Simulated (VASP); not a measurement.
# C in VASP: single point with PBE+D3(BJ)

Aim: the single point of C with PBE+D3(BJ).

Program: VASP 6.6.1. These are calculated values, not measurements. Logs are shortened: lines on timing, memory, paths and dates and some standing lists are left out, and cuts for length are marked.

**1. The cell of the first run**

The cell holds a slab with vacuum, 4 atoms: a = 2.466 Å, b = 2.466 Å, c = 17.500 Å, α = 90.00°, β = 90.00°, γ = 120.00°.

**2. Single point, PBE+D3(BJ)**

Contents of INCAR:

```
ALGO     = Normal         # electronic algorithm
DIPOL    = 0.5 0.5 0.352
EDIFF    = 1E-6           # SCF threshold, eV
ENCUT    = 520            # plane-wave cutoff, eV
GGA      = PE             # functional
GGA_COMPAT= F            
IDIPOL   = 3            
ISIF     = 2              # what is computed and relaxed
ISMEAR   = 0              # smearing method
IVDW     = 12             # dispersion correction
LASPH    = T              # aspherical terms in the spheres
LCHARG   = T              # write CHGCAR
LDIPOL   = T            
LELF     = T              # ELF
LREAL    = F              # projectors in reciprocal space
LVACPOTAV= T            
LVHAR    = T            
LWAVE    = F              # write WAVECAR
NBANDS   = 16             # bands
NELM     = 120            # most SCF steps
NELMDL   = -8           
PREC     = Accurate       # precision mode
SIGMA    = 0.1            # smearing width, eV
```

Contents of KPOINTS:

```
k-points
0
Gamma
  15 15 1
```

Contents of POSCAR:

```
C
1.0
    2.4657189596      0.0000000000      0.0000000000
   -1.2328594798      2.1353752576      0.0000000000
    0.0000000000      0.0000000000     17.5000000000
C
4
Direct
    0.3333333333      0.6666666667      0.2571428571
    0.6666666667      0.3333333333      0.2571428571
    0.3333333333      1.1666666667      0.4462857143
    0.6666666667      0.8333333333      0.4462857143
```

Potentials or basis: VASP PAW PBE potentials, release 64 (C).

On the command line:

```
> cat potpaw_PBE.64/C/POTCAR > POTCAR
> mpirun -np 1 vasp_std > vasp.out
```

OUTCAR:

```text
EDIFF = 1E-6
   ENCUT = 520
   GGA = PE
   ISIF = 2
   ISMEAR = 0
   IVDW = 12
   LASPH = T
   LREAL = F
   NELM = 120
   NELMDL = -8
   PREC = Accurate
 IVDW          = 12

 ion  position               nearest neighbor table
   1  0.333  0.667  0.257-   2 1.42   2 1.42   2 1.42
   2  0.667  0.333  0.257-   1 1.42   1 1.42   1 1.42
   3  0.333  0.167  0.446-   4 1.42   4 1.42   4 1.42
   4  0.667  0.833  0.446-   3 1.42   3 1.42   3 1.42

  LATTYP: Found a hexagonal cell.
 ALAT       =     2.4657189596
 C/A-ratio  =     7.0973214250

  Lattice vectors:

 A1 = (   2.4657189596,   0.0000000000,   0.0000000000)
 A2 = (  -1.2328594798,   2.1353752576,   0.0000000000)
 A3 = (   0.0000000000,   0.0000000000,  17.5000000000)

Analysis of symmetry for initial positions (statically):
=====================================================================
 Subroutine PRICEL returns:
 Original cell was already a primitive cell.

 Routine SETGRP: Setting up the symmetry group for a
 hexagonal supercell.

 Subroutine GETGRP returns: Found  8 space group operations
 (whereof  4 operations were pure point group operations)
 out of a pool of 24 trial point group operations.

The static configuration has the point symmetry C_2v.
 The point group associated with its full space group is D_2h.

Analysis of symmetry for dynamics (positions and initial velocities):
=====================================================================
 Subroutine PRICEL returns:
 Original cell was already a primitive cell.

 Routine SETGRP: Setting up the symmetry group for a
 hexagonal supercell.

 Subroutine GETGRP returns: Found  8 space group operations
 (whereof  4 operations were pure point group operations)
 out of a pool of 24 trial point group operations.

The dynamic configuration has the point symmetry C_2v.
 The point group associated with its full space group is D_2h.

 Subroutine INISYM returns: Found  8 space group operations
 (whereof  4 operations are pure point group operations),
 and found     1 'primitive' translations

----------------------------------------------------------------------------------------

                                     Primitive cell

  volume of cell :      92.1416

  direct lattice vectors                    reciprocal lattice vectors
     2.465718960  0.000000000  0.000000000     0.405561224  0.234150882  0.000000000
    -1.232859480  2.135375258  0.000000000     0.000000000  0.468301764  0.000000000
     0.000000000  0.000000000 17.500000000     0.000000000  0.000000000  0.057142857
[... 96 lines left out ...]
   POTIM  = 0.5000    time-step for ionic-motion
   TEBEG  =    0.0;   TEEND  =   0.0 temperature during run
   PSTRESS=    0.0 pullay stress
   NELECT =      16.0000    total number of electrons
   NUPDOWN=      -1.0000    fix difference up-down
   EMIN   =  10.00;   EMAX   =-10.00  energy-range for DOS
   EFERMI =   0.00;   METHOD = LEGACY
   ISMEAR =     0;   SIGMA  =   0.10  broadening in eV -4-tet -1-fermi 0-gaus
   EFERMI_NEDOS =   21; number of points for ismear=-14 and -15
   IALGO  =     38    algorithm
   IMIX   =      4    mixing-type and parameters
     AMIX     =   0.40;   BMIX     =  1.00
     AMIX_MAG =   1.60;   BMIX_MAG =  1.00
  volume/ion in A,a.u.               =      23.04       155.45
  Fermi-wavevector in a.u.,A,eV,Ry     =   0.913334  1.725951 11.349690  0.834179
  Thomas-Fermi vector in A             =   2.037833
   LORBIT       =      0    0 simple, 1 ext, 2 COOP (PROOUT), +10 PAW based schemes
   GGA     = PE    functional components
   LHFCALC =     F    Hartree Fock is set to
   AEXX    =    0.0000 exact exchange contribution
   IVDW    =    12    specifies the selected vdW correction
   LEPSILON=     F    determine dielectric tensor
   LRPA    =     F    only Hartree local field effects (RPA)
 non-spin polarized calculation
 Gauss-broadening in eV      SIGMA  =   0.10
  energy-cutoff  :      520.00
  volume of cell :       92.14
 maximum number of plane-waves:      2521
   NGX =  9   NGY =  9   NGZ = 65

 dipolmoment           0.000000      0.000000      0.000222 electrons x Angstroem

 number of electron      15.9999998 magnetization

 dipolmoment           0.000000      0.000000     -0.000000 electrons x Angstroem

 Free energy of the ion-electron system (eV)
  ---------------------------------------------------
  ext. energy  EPLUGINS =         0.00000000
  ---------------------------------------------------
  free energy    TOTEN  =       -36.86477448 eV

  energy without entropy =      -36.86454690  energy(sigma->0) =      -36.86466069

 E-fermi :  -0.8485     XC(G=0):  -4.4229

 val. band max:       -0.9703045187   @ k =   0.3333   0.3333   0.0000
 cond. band min:      -0.7267276622   @ k =   0.3333   0.3333   0.0000
 fundamental gap:      0.2435768565
 Fermi energy:        -0.8485158952

 k-point     1 :       0.0000    0.0000    0.0000
  band No.  band energies     occupation
      1     -20.4371      2.00000
      2     -20.2698      2.00000
      3      -8.9573      2.00000
      4      -7.9152      2.00000
      5      -3.8789      2.00000
      6      -3.8725      2.00000
[... 433 lines left out ...]
      3      -9.5948      2.00000
      4      -9.5314      2.00000
      5      -6.6899      2.00000
      6      -6.6567      2.00000
[... 8 lines left out ...]
     15       7.5570      0.00000
     16       8.6863      0.00000

 [... further k-points ...]

------------------------ aborting loop because EDIFF is reached ----------------------------------------

 Edisp (eV)   -0.48400

 E8    (eV) :    -0.1449

  FORCE on cell =-STRESS in cart. coord.  units (eV):
  Direction    XX          YY          ZZ          XY          YZ          ZX
  --------------------------------------------------------------------------------------
  -------------------------------------------------------------------------------------
  Total       0.07941     0.11646     0.10831    -0.03209     0.00000     0.00000
  in kB       1.38080     2.02505     1.88327    -0.55793     0.00000     0.00000
  external pressure =        1.76 kB  Pullay stress =        0.00 kB

 VOLUME and BASIS-vectors are now :
 -----------------------------------------------------------------------------
  energy-cutoff  :      520.00
  volume of cell :       92.14
      direct lattice vectors                 reciprocal lattice vectors
     2.465718960  0.000000000  0.000000000     0.405561224  0.234150882  0.000000000
    -1.232859480  2.135375258  0.000000000     0.000000000  0.468301764  0.000000000
     0.000000000  0.000000000 17.500000000     0.000000000  0.000000000  0.057142857

 POSITION                                       TOTAL-FORCE (eV/Angst)
 -----------------------------------------------------------------------------------
     -0.00000      1.42358      4.50000         0.002284      0.001318     -0.020201
      1.23286      0.71179      4.50000        -0.002284     -0.001318     -0.020201
      0.61643      0.35590      7.81000         0.002284      0.001318      0.020201
      0.61643      1.77948      7.81000        -0.002284     -0.001318      0.020201
 -----------------------------------------------------------------------------------
    total drift:                               -0.000000     -0.000000     -0.000013

  FREE ENERGIE OF THE ION-ELECTRON SYSTEM (eV)
  ---------------------------------------------------
  free  energy   TOTEN  =       -37.3487714816 eV

  energy  without entropy=      -37.3485438955  energy(sigma->0) =      -37.34865769

 vacuum level on the upper side and lower side of the slab         3.441         3.441
```

OSZICAR:

```text
N       E                     dE             d eps       ncg     rms          rms(c)
DAV:   1     0.875589593643E+02    0.87559E+02   -0.67379E+03  2048   0.812E+02
DAV:   2    -0.308973340018E+02   -0.11846E+03   -0.10557E+03  2904   0.192E+02
DAV:   3    -0.391635625925E+02   -0.82662E+01   -0.81717E+01  2704   0.537E+01
[... 15 lines left out ...]
DAV:  19    -0.368647520231E+02   -0.46704E-04   -0.19877E-06  2440   0.814E-03    0.355E-03
DAV:  20    -0.368647713963E+02   -0.19373E-04   -0.13690E-06  2176   0.515E-03    0.184E-03
DAV:  21    -0.368647733707E+02   -0.19744E-05   -0.52642E-08  1896   0.127E-03    0.283E-04
DAV:  22    -0.368647743999E+02   -0.10292E-05   -0.30962E-08  1688   0.815E-04    0.695E-05
DAV:  23    -0.368647744822E+02   -0.82261E-07   -0.33170E-09  1784   0.303E-04
   1 F= -.37348771E+02 E0= -.37348658E+02  d E =-.227586E-03
```

It took 2.5 min on 1 thread of Intel Xeon (Emerald Rapids), shared host; peak memory 0.24 GiB.

What came out:

```yaml
Free_energy: -37.3488 eV
Largest_force: 0.020 eV/Å
Dispersion_energy_per_atom: -0.121 eV
```

Forces on the atoms (eV/Å):
```
C    0.002  0.001 -0.020
C   -0.002 -0.001 -0.020
C    0.002  0.001  0.020
C   -0.002 -0.001  0.020
```
